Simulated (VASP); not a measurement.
# ZnO (P6_3mc) in VASP: notebook, part 2 of 2

VASP 6.6.1.

## (3) Single point, r2SCAN (11.46 Å³/atom)

This run uses another cell than the first one, of 11.46 Å³/atom.

POSCAR

```
ZnO
1.0
    3.2025236887      0.0000000000      0.0000000000
   -1.6012618444      2.7734668707      0.0000000000
    0.0000000000      0.0000000000      5.1587153749
Zn O
2 2
Direct
    0.3333333333      0.6666666667      0.4996911395
    0.6666666667      0.3333333333     -0.0003088605
    0.6666666667      0.3333333333      0.3793188605
    0.3333333333      0.6666666667      0.8793188605
```

INCAR.step1

```
SYSTEM = ZnO
ALGO     = Normal         ! electronic algorithm
EDIFF    = 1E-5           ! SCF threshold, eV
ENCUT    = 1480           ! plane-wave cutoff, eV
GGA      = PE             ! functional
GGA_COMPAT= .False.      
ISMEAR   = 0              ! smearing method
LASPH    = .True.         ! aspherical terms in the spheres
LCHARG   = .False.        ! write CHGCAR
LREAL    = .False.        ! projectors in reciprocal space
LWAVE    = .True.         ! write WAVECAR
NBANDS   = 26             ! bands
NELM     = 120            ! most SCF steps
PREC     = Accurate       ! precision mode
SIGMA    = 0.02           ! smearing width, eV
```

INCAR.step2

```
SYSTEM = ZnO
ALGO     = Normal         ! electronic algorithm
EDIFF    = 1E-6           ! SCF threshold, eV
ENCUT    = 1480           ! plane-wave cutoff, eV
GGA_COMPAT= .False.      
ISIF     = 2              ! what is computed and relaxed
ISMEAR   = 0              ! smearing method
ISTART   = 1            
LASPH    = .True.         ! aspherical terms in the spheres
LCHARG   = .False.        ! write CHGCAR
LMIXTAU  = .True.       
LREAL    = .False.        ! projectors in reciprocal space
LWAVE    = .False.        ! write WAVECAR
METAGGA  = R2SCAN         ! meta-GGA
NBANDS   = 26             ! bands
NELM     = 120            ! most SCF steps
PREC     = Accurate       ! precision mode
SIGMA    = 0.02           ! smearing width, eV
```

KPOINTS

```
k-points
0
Gamma
  9 9 6
  0 0 0
```

Potentials or basis: VASP PAW PBE potentials, release 64 (Zn, O_h).

Started as:

```console
$ cat potpaw_PBE.64/Zn/POTCAR potpaw_PBE.64/O_h/POTCAR > POTCAR
$ cp INCAR.step1 INCAR
$ mpirun -np 1 vasp_std > vasp.out
$ cp INCAR.step2 INCAR
$ mpirun -np 1 vasp_std > vasp.out
```

OUTCAR:

```text
SYSTEM = ZnO
   EDIFF = 1E-6
   ENCUT = 1480
   ISIF = 2
   ISMEAR = 0
   ISTART = 1
   LASPH = .True.
   LREAL = .False.
   METAGGA = R2SCAN
   NELM = 120
   PREC = Accurate

 ion  position               nearest neighbor table
   1  0.333  0.667  0.500-   3 1.95   3 1.95   3 1.95   4 1.96
   2  0.667  0.333  1.000-   4 1.95   4 1.95   4 1.95   3 1.96
   3  0.667  0.333  0.379-   1 1.95   1 1.95   1 1.95   2 1.96
   4  0.333  0.667  0.879-   2 1.95   2 1.95   2 1.95   1 1.96

  LATTYP: Found a hexagonal cell.
 ALAT       =     3.2025236887
 C/A-ratio  =     1.6108281706

  Lattice vectors:

 A1 = (   3.2025236887,   0.0000000000,   0.0000000000)
 A2 = (  -1.6012618444,   2.7734668707,   0.0000000000)
 A3 = (   0.0000000000,   0.0000000000,   5.1587153749)

Analysis of symmetry for initial positions (statically):
=====================================================================
 Subroutine PRICEL returns:
 Original cell was already a primitive cell.

 Routine SETGRP: Setting up the symmetry group for a
 hexagonal supercell.

 Subroutine GETGRP returns: Found 12 space group operations
 (whereof  6 operations were pure point group operations)
 out of a pool of 24 trial point group operations.

The static configuration has the point symmetry C_3v.
 The point group associated with its full space group is C_6v.

Analysis of symmetry for dynamics (positions and initial velocities):
=====================================================================
 Subroutine PRICEL returns:
 Original cell was already a primitive cell.

 Routine SETGRP: Setting up the symmetry group for a
 hexagonal supercell.

 Subroutine GETGRP returns: Found 12 space group operations
 (whereof  6 operations were pure point group operations)
[... 121 lines left out ...]
   EFERMI =   0.00;   METHOD = LEGACY
   ISMEAR =     0;   SIGMA  =   0.02  broadening in eV -4-tet -1-fermi 0-gaus
   EFERMI_NEDOS =   21; number of points for ismear=-14 and -15
   IALGO  =     38    algorithm
   IMIX   =      4    mixing-type and parameters
     AMIX     =   0.40;   BMIX     =  1.00
     AMIX_MAG =   1.60;   BMIX_MAG =  1.00
  volume/ion in A,a.u.               =      11.46        77.30
  Fermi-wavevector in a.u.,A,eV,Ry     =   1.510625  2.854668 31.048334  2.281988
  Thomas-Fermi vector in A             =   2.620790
   LORBIT       =      0    0 simple, 1 ext, 2 COOP (PROOUT), +10 PAW based schemes
   METAGGA = R2SCAN    functional components
   LHFCALC =     F    Hartree Fock is set to
   AEXX    =    0.0000 exact exchange contribution
   IVDW    =     0    specifies the selected vdW correction
   LEPSILON=     F    determine dielectric tensor
   LRPA    =     F    only Hartree local field effects (RPA)
 non-spin polarized calculation
 Gauss-broadening in eV      SIGMA  =   0.02
  energy-cutoff  :     1480.00
  volume of cell :       45.82
 maximum number of plane-waves:      5949
   NGX = 21   NGY = 21   NGZ = 33

 number of electron      36.0000000 magnetization

 Free energy of the ion-electron system (eV)
  ---------------------------------------------------
  ext. energy  EPLUGINS =         0.00000000
  ---------------------------------------------------
  free energy    TOTEN  =       -36.31725819 eV

  energy without entropy =      -36.31725819  energy(sigma->0) =      -36.31725819

 E-fermi :   1.7013     XC(G=0): -11.8889

 val. band max:        1.5389371039   @ k =   0.0000   0.0000   0.0000
 cond. band min:       2.8218097123   @ k =   0.0000   0.0000   0.0000
 fundamental gap:      1.2828726084
 Fermi energy:         1.7013339487

 k-point     1 :       0.0000    0.0000    0.0000
  band No.  band energies     occupation
      1     -17.8657      2.00000
      2     -17.1237      2.00000
      3      -4.4799      2.00000
      4      -4.4799      2.00000
      5      -4.4656      2.00000
      6      -4.4191      2.00000
[... 685 lines left out ...]
     25      15.7640      0.00000
     26      17.2011      0.00000

 [... further k-points ...]

------------------------ aborting loop because EDIFF is reached ----------------------------------------

  FORCE on cell =-STRESS in cart. coord.  units (eV):
  Direction    XX          YY          ZZ          XY          YZ          ZX
  --------------------------------------------------------------------------------------
  -------------------------------------------------------------------------------------
  Total        1.7003646      1.7003646      1.6890077     -0.0000000      0.0000000      0.0000000
  in kB       59.4560083     59.4560083     59.0588945     -0.0000000      0.0000000      0.0000000
  external PRESSURE =      59.3236371 kB  Pullay stress =       0.0000000 kB

 VOLUME and BASIS-vectors are now :
 -----------------------------------------------------------------------------
  energy-cutoff  :     1480.00
  volume of cell :       45.82
      direct lattice vectors                 reciprocal lattice vectors
     3.202523689  0.000000000  0.000000000     0.312253740  0.180279781  0.000000000
    -1.601261844  2.773466871  0.000000000     0.000000000  0.360559562  0.000000000
     0.000000000  0.000000000  5.158715375     0.000000000  0.000000000  0.193846709

 POSITION                                       TOTAL-FORCE (eV/Angst)
 -----------------------------------------------------------------------------------
     -0.00000      1.84898      2.57776        -0.000000     -0.000000      0.002602
      1.60126      0.92449      5.15712        -0.000000      0.000000      0.002602
      1.60126      0.92449      1.95680         0.000000     -0.000000     -0.002602
     -0.00000      1.84898      4.53616        -0.000000      0.000000     -0.002602
 -----------------------------------------------------------------------------------
    total drift:                                0.000000     -0.000000      0.000819

  FREE ENERGIE OF THE ION-ELECTRON SYSTEM (eV)
  ---------------------------------------------------
  free  energy   TOTEN  =       -36.3172581894 eV

  energy  without entropy=      -36.3172581894  energy(sigma->0) =      -36.31725819
```

OSZICAR.step1:

```text
N       E                     dE             d eps       ncg     rms          rms(c)
DAV:   1     0.463892477526E+03    0.46389E+03   -0.33418E+04  2504   0.410E+03
DAV:   2     0.598885552148E+02   -0.40400E+03   -0.37917E+03  2576   0.707E+02
DAV:   3    -0.163524513420E+02   -0.76241E+02   -0.73507E+02  2886   0.227E+02
DAV:   4    -0.209165704110E+02   -0.45641E+01   -0.45184E+01  2782   0.602E+01
DAV:   5    -0.209638981236E+02   -0.47328E-01   -0.47291E-01  2866   0.615E+00    0.158E+01
DAV:   6    -0.175383828125E+02    0.34255E+01   -0.58941E+00  4060   0.599E+01    0.960E+00
DAV:   7    -0.177837023889E+02   -0.24532E+00   -0.31870E+00  2744   0.170E+01    0.582E+00
DAV:   8    -0.177855248376E+02   -0.18224E-02   -0.53611E-01  3734   0.752E+00    0.186E+00
DAV:   9    -0.177351148790E+02    0.50410E-01   -0.10097E-01  3644   0.593E+00    0.424E-01
DAV:  10    -0.177373570770E+02   -0.22422E-02   -0.44684E-02  2532   0.167E+00    0.115E-01
DAV:  11    -0.177375637035E+02   -0.20663E-03   -0.10186E-03  2948   0.469E-01    0.274E-02
DAV:  12    -0.177375714094E+02   -0.77059E-05   -0.22137E-04  2986   0.374E-01    0.164E-02
DAV:  13    -0.177375797050E+02   -0.82956E-05   -0.22764E-05  2368   0.106E-01
   1 F= -.17737580E+02 E0= -.17737580E+02  d E =-.191349E-20
```

Wall time 11 min (1 thread of Intel Xeon 6975P-C (Granite Rapids), shared host); peak memory 0.52 GiB.

What came out:

```yaml
Free_energy: -36.3173 eV
Pressure: 5.9 GPa
Band_gap_on_the_k_mesh: 1.28 eV
```

Forces in eV/Å, atoms in the order of the input:
```
Zn   0.000  0.000  0.003
Zn   0.000  0.000  0.003
O    0.000  0.000 -0.003
O    0.000  0.000 -0.003
```

Caveat: the cell stands under pressure; the PAW data sets were made with another functional, which shifts forces and pressure a little.
